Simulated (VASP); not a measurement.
# MnO2 (P-3m1) in VASP: a series of runs, part 3 of 3

VASP 6.6.1. Earlier steps stand in the parts before.

## 6. Single point, revPBE+D4, collinear spin, ferromagnetic start

This run uses another cell than the first one, of 10.48 Å³/atom.

INCAR reads:

```
  ALGO = Normal
  EDIFF = 1E-6
  ENCUT = 700
  GGA = RE
  GGA_COMPAT = False
  ISIF = 2
  ISMEAR = -1
  ISPIN = 2
  IVDW = 13
  LASPH = True
  LCHARG = False
  LMAXMIX = 4
  LORBIT = 11
  LREAL = False
  LWAVE = False
  MAGMOM = 4 0 0
  NBANDS = 24
  NELM = 200
  PREC = Accurate
  SIGMA = 0.05
```

KPOINTS reads:

```
k-points
0
Gamma
  11 11 6
```

POSCAR reads:

```
MnO2
1.0
    2.8682927275      0.0000000000      0.0000000000
   -1.4341463638      2.4840143675      0.0000000000
    0.0000000000      0.0000000000      4.4130936535
Mn O
1 2
Direct
    0.0000000000      0.0000000000      0.5000000000
    0.3333333333      0.6666666667      0.7169302370
    0.6666666667      0.3333333333      0.2830697630
```

Potentials or basis: VASP PAW PBE potentials, release 64 (Mn_sv, O).

The run is started by

```bash
cat potpaw_PBE.64/Mn_sv/POTCAR potpaw_PBE.64/O/POTCAR > POTCAR
mpirun -np 1 vasp_std > vasp.out
```

OUTCAR:

```text
EDIFF = 1E-6
   ENCUT = 700
   GGA = RE
   ISIF = 2
   ISMEAR = -1
   ISPIN = 2
   IVDW = 13
   LASPH = True
   LORBIT = 11
   LREAL = False
   NELM = 200
   PREC = Accurate

 ion  position               nearest neighbor table
   1  0.000  0.000  0.500-   2 1.91   3 1.91   3 1.91   2 1.91   3 1.91   2 1.91
   2  0.333  0.667  0.717-   1 1.91   1 1.91   1 1.91
   3  0.667  0.333  0.283-   1 1.91   1 1.91   1 1.91

  LATTYP: Found a hexagonal cell.
 ALAT       =     2.8682927275
 C/A-ratio  =     1.5385785458

  Lattice vectors:

 A1 = (   2.8682927275,   0.0000000000,   0.0000000000)
 A2 = (  -1.4341463638,   2.4840143675,   0.0000000000)
 A3 = (   0.0000000000,   0.0000000000,   4.4130936535)

Analysis of symmetry for initial positions (statically):
=====================================================================
 Subroutine PRICEL returns:
 Original cell was already a primitive cell.

 Routine SETGRP: Setting up the symmetry group for a
 hexagonal supercell.

 Subroutine GETGRP returns: Found 12 space group operations
 (whereof 12 operations were pure point group operations)
 out of a pool of 24 trial point group operations.

The static configuration has the point symmetry D_3d.

Analysis of symmetry for dynamics (positions and initial velocities):
=====================================================================
 Subroutine PRICEL returns:
 Original cell was already a primitive cell.

 Routine SETGRP: Setting up the symmetry group for a
 hexagonal supercell.

 Subroutine GETGRP returns: Found 12 space group operations
 (whereof 12 operations were pure point group operations)
 out of a pool of 24 trial point group operations.

The dynamic configuration has the point symmetry D_3d.

Analysis of structural, dynamic, and magnetic symmetry:
=====================================================================
 Subroutine PRICEL returns:
 Original cell was already a primitive cell.

 Routine SETGRP: Setting up the symmetry group for a
 hexagonal supercell.

 Subroutine GETGRP returns: Found 12 space group operations
 (whereof 12 operations were pure point group operations)
 out of a pool of 24 trial point group operations.

The overall configuration has the point symmetry D_3d.

 Subroutine INISYM returns: Found 12 space group operations
 (whereof 12 operations are pure point group operations),
 and found     1 'primitive' translations

----------------------------------------------------------------------------------------

                                     Primitive cell

  volume of cell :      31.4428

  direct lattice vectors                    reciprocal lattice vectors
     2.868292728  0.000000000  0.000000000     0.348639450  0.201287081  0.000000000
    -1.434146364  2.484014367  0.000000000     0.000000000  0.402574161  0.000000000
     0.000000000  0.000000000  4.413093653     0.000000000  0.000000000  0.226598409

  length of vectors
     2.868292728  2.868292728  4.413093653     0.402574161  0.402574161  0.226598409

  position of ions in fractional coordinates (direct lattice)
     0.000000000  0.000000000  0.500000000
     0.333333333  0.666666667  0.716930237
[... 73 lines left out ...]
   ISPIN  =      2    spin polarized calculation?
   LNONCOLLINEAR =      F non collinear calculations
   LSORBIT =      F    spin-orbit coupling
   LASPH  =      T    aspherical Exc in radial PAW
   ENCUT  =  700.0 eV  51.45 Ry    7.17 a.u.   6.19  6.19  9.52*2*pi/ulx,y,z
   NELM   =    200;   NELMIN=  2; NELMDL= -5     # of ELM steps
   EDIFF  = 0.1E-05   stopping-criterion for ELM
   LREAL  =      F    real-space projection
   EDIFFG = 0.1E-04   stopping-criterion for IOM
   NSW    =      0    number of steps for IOM
   IBRION =     -1    ionic relax: 0-MD 1-quasi-New 2-CG
   NFREE  =      0    steps in history (QN), initial steepest desc. (CG)
   ISIF   =      2    stress and relaxation
   ISYM   =      2    0-nonsym 1-usesym 2-fastsym
   POTIM  = 0.5000    time-step for ionic-motion
   TEBEG  =    0.0;   TEEND  =   0.0 temperature during run
   PSTRESS=    0.0 pullay stress
   NELECT =      27.0000    total number of electrons
   NUPDOWN=      -1.0000    fix difference up-down
   EMIN   =  10.00;   EMAX   =-10.00  energy-range for DOS
   EFERMI =   0.00;   METHOD = LEGACY
   ISMEAR =    -1;   SIGMA  =   0.05  broadening in eV -4-tet -1-fermi 0-gaus
   EFERMI_NEDOS =   21; number of points for ismear=-14 and -15
   IALGO  =     38    algorithm
   IMIX   =      4    mixing-type and parameters
     AMIX     =   0.40;   BMIX     =  1.00
     AMIX_MAG =   1.60;   BMIX_MAG =  1.00
  volume/ion in A,a.u.               =      10.48        70.73
  Fermi-wavevector in a.u.,A,eV,Ry     =   1.556046  2.940501 32.943515  2.421280
  Thomas-Fermi vector in A             =   2.659899
   LORBIT       =     11    0 simple, 1 ext, 2 COOP (PROOUT), +10 PAW based schemes
   GGA     = RE    functional components
   LHFCALC =     F    Hartree Fock is set to
   AEXX    =    0.0000 exact exchange contribution
   IVDW    =    13    specifies the selected vdW correction
   LEPSILON=     F    determine dielectric tensor
   LRPA    =     F    only Hartree local field effects (RPA)
 spin polarized calculation
  energy-cutoff  :      700.00
  volume of cell :       31.44
 maximum number of plane-waves:      1339
 NGX is ok and might be reduce to    28

 number of electron      27.0000006 magnetization       3.0001584

 Free energy of the ion-electron system (eV)
  ---------------------------------------------------
  ext. energy  EPLUGINS =         0.00000000
  ---------------------------------------------------
  free energy    TOTEN  =       -22.97051457 eV

  energy without entropy =      -22.97051195  energy(sigma->0) =      -22.97051326

 E-fermi :   5.4250     XC(G=0): -10.8866

 val. band max:        4.9421157551   @ k =   0.0909   0.0909   0.5000
 cond. band min:       5.8736258269   @ k =   0.0000   0.0000   0.5000
 fundamental gap:      0.9315100718
 Fermi energy:         5.4250086883

 spin component 1

 k-point     1 :       0.0000    0.0000    0.0000
  band No.  band energies     occupation
      1     -76.7952      1.00000
      2     -45.3965      1.00000
      3     -45.3790      1.00000
      4     -45.3790      1.00000
      5     -14.6805      1.00000
      6     -12.3606      1.00000
[... 637 lines left out ...]
     23      24.4331      0.00000
     24      25.6335      0.00000

 [... further k-points ...]

 spin component 2

 k-point     1 :       0.0000    0.0000    0.0000
  band No.  band energies     occupation
      1     -73.5667      1.00000
      2     -42.2634      1.00000
      3     -42.2634      1.00000
      4     -42.1046      1.00000
      5     -14.5431      1.00000
      6     -12.2750      1.00000
[... 637 lines left out ...]
     23      24.9607      0.00000
     24      26.4355      0.00000

 [... further k-points ...]

------------------------ aborting loop because EDIFF is reached ----------------------------------------

  DFT-D4 for vdW energy calculation

  Edisp (eV):   -1.12757

  FORCE on cell =-STRESS in cart. coord.  units (eV):
  Direction    XX          YY          ZZ          XY          YZ          ZX
  --------------------------------------------------------------------------------------
  -------------------------------------------------------------------------------------
  Total      -0.10635    -0.10635    -0.13976     0.00000     0.00000     0.00000
  in kB      -5.41919    -5.41919    -7.12151     0.00000     0.00000     0.00000
  external pressure =       -5.99 kB  Pullay stress =        0.00 kB

 VOLUME and BASIS-vectors are now :
 -----------------------------------------------------------------------------
  energy-cutoff  :      700.00
  volume of cell :       31.44
      direct lattice vectors                 reciprocal lattice vectors
     2.868292728  0.000000000  0.000000000     0.348639450  0.201287081  0.000000000
    -1.434146364  2.484014367  0.000000000     0.000000000  0.402574161  0.000000000
     0.000000000  0.000000000  4.413093653     0.000000000  0.000000000  0.226598409

 POSITION                                       TOTAL-FORCE (eV/Angst)
 -----------------------------------------------------------------------------------
      0.00000      0.00000      2.20655        -0.000000      0.000000      0.000000
     -0.00000      1.65601      3.16388         0.000000      0.000000     -0.022374
      1.43415      0.82800      1.24921        -0.000000     -0.000000      0.022374
 -----------------------------------------------------------------------------------
    total drift:                               -0.000000     -0.000000      0.000000

  FREE ENERGIE OF THE ION-ELECTRON SYSTEM (eV)
  ---------------------------------------------------
  free  energy   TOTEN  =       -24.0980888794 eV

  energy  without entropy=      -24.0980862608  energy(sigma->0) =      -24.09808757

 total charge

# of ion       s       p       d       tot
------------------------------------------
    1        2.201   6.110   4.449  12.760
    2        1.583   3.423   0.000   5.006
    3        1.583   3.423   0.000   5.006
--------------------------------------------------
tot          5.366  12.956   4.449  22.771

 magnetization (x)

# of ion       s       p       d       tot
------------------------------------------
    1        0.024   0.017   2.708   2.750
    2        0.004   0.028   0.000   0.032
    3        0.004   0.028   0.000   0.032
--------------------------------------------------
tot          0.032   0.073   2.708   2.813
```

OSZICAR:

```text
N       E                     dE             d eps       ncg     rms          rms(c)
DAV:   1     0.447621658174E+03    0.44762E+03   -0.17679E+04  8344   0.298E+03
DAV:   2     0.414568456246E+01   -0.44348E+03   -0.41691E+03  8544   0.593E+02
DAV:   3    -0.272241973542E+02   -0.31370E+02   -0.30717E+02 10520   0.167E+02
DAV:   4    -0.302132078608E+02   -0.29890E+01   -0.29656E+01 13800   0.383E+01
DAV:   5    -0.302316182372E+02   -0.18410E-01   -0.18406E-01  9840   0.298E+00    0.288E+01
DAV:   6    -0.297132233352E+02    0.51839E+00   -0.79437E+01 10888   0.113E+02    0.585E+01
DAV:   7    -0.232061323773E+02    0.65071E+01   -0.87004E+01 10984   0.104E+02    0.112E+01
DAV:   8    -0.229211247429E+02    0.28501E+00   -0.26021E+00 10688   0.222E+01    0.646E+00
DAV:   9    -0.229939210555E+02   -0.72796E-01   -0.41131E-01 13104   0.811E+00    0.436E+00
DAV:  10    -0.229827656795E+02    0.11155E-01   -0.46484E-02 11896   0.289E+00    0.248E+00
DAV:  11    -0.229710156929E+02    0.11750E-01   -0.33567E-02 11504   0.307E+00    0.103E+00
DAV:  12    -0.229711240908E+02   -0.10840E-03   -0.31286E-03 11056   0.693E-01    0.476E-01
DAV:  13    -0.229705970456E+02    0.52705E-03   -0.16751E-03 11920   0.635E-01    0.190E-01
DAV:  14    -0.229705085158E+02    0.88530E-04   -0.46126E-04 12216   0.249E-01    0.793E-02
DAV:  15    -0.229705129404E+02   -0.44246E-05   -0.71150E-05 10720   0.837E-02    0.218E-02
DAV:  16    -0.229705139464E+02   -0.10060E-05   -0.65015E-06 11696   0.248E-02    0.107E-02
DAV:  17    -0.229705145698E+02   -0.62337E-06   -0.12890E-06  6160   0.169E-02
   1 F= -.24098089E+02 E0= -.24098088E+02  d E =-.261864E-05  mag=     3.0000
```

It took 2.8 min on 1 thread of Intel Xeon Platinum 8488C (Sapphire Rapids), shared host; peak memory 0.29 GiB.

What came out:

```yaml
Free_energy: -24.0981 eV
Pressure: -0.6 GPa
Largest_force: 0.022 eV/Å
Band_gap_on_the_k_mesh: 0.93 eV (least direct gap 1.01 eV)
Net_moment: 3.00 μB per cell
Site_moments: Mn +2.75; O +0.03 μB
Valence_electrons_inside_the_program's_atomic_spheres: Mn 12.76; O 5.01
Dispersion_energy_per_atom: -0.376 eV
```

Forces on the atoms (eV/Å):
```
Mn   0.000  0.000  0.000
O    0.000  0.000 -0.022
O    0.000  0.000  0.022
```

Caveat: the PAW data sets were made with another functional, which shifts forces and pressure a little; a cell with one magnetic atom can't hold antiferromagnetic order, which such compounds often take. A k mesh can miss the band edges.

## 7. Summary

```tsv
task	level	potentials or basis	cell	k mesh	cutoff (eV)	grid for exact exchange (PRECFOCK)	share of exact exchange	gap on the mesh (eV)	pressure (GPa)	moment (μB)	relaxed volume (Å³/atom)	largest force (eV/Å)
single point	PBE	VASP PAW PBE potentials, release 64 (Mn_sv, O)	a = 2.857, b = 2.857, c = 4.601 Å, angles 90.0, 90.0, 120.0°, 3 atoms, atomic positions A	11 × 11 × 6	700	-	-	0.83	4.3	3.00	-	0.20
single point	HF	VASP PAW PBE potentials, release 64 (Mn_pv, O)	a = 2.857, b = 2.857, c = 4.601 Å, angles 90.0, 90.0, 120.0°, 3 atoms, atomic positions A	6 × 6 × 3	520	Normal	1	10.01	-0.6	3.00	-	0.91
relaxation of cell and atoms	revPBE+D4	VASP PAW PBE potentials, release 64 (Mn_pv, O)	relaxed from a = 2.857, b = 2.857, c = 4.601 Å, angles 90.0, 90.0, 120.0°, 3 atoms, atomic positions A	11 × 11 × 6	600	-	-	0.91	0.0	3.00	10.43	-
relaxation of cell and atoms	revPBE+D3(BJ)	VASP PAW PBE potentials, release 64 (Mn_pv, O)	relaxed from a = 2.857, b = 2.857, c = 4.601 Å, angles 90.0, 90.0, 120.0°, 3 atoms, atomic positions A	11 × 11 × 6	600	-	-	0.97	0.0	3.00	10.79	-
single point	revPBE+D4	VASP PAW PBE potentials, release 64 (Mn_sv, O)	a = 2.868, b = 2.868, c = 4.413 Å, angles 90.0, 90.0, 120.0°, 3 atoms, atomic positions B	11 × 11 × 6	700	-	-	0.93	-0.6	3.00	-	0.02
```

Alike in all rows: spin collinear, ferromagnetic start; smearing fermi-dirac 0.05 eV.

Caveats: some runs use coarse meshes; a cell with one magnetic atom can't hold antiferromagnetic order, which such compounds often take; the PAW data sets were made with another functional, which shifts forces and pressure a little (at least some runs); the cell stands under pressure (at least some runs).

Total energies depend on the potentials used, so only differences within one code and one set of settings carry meaning.
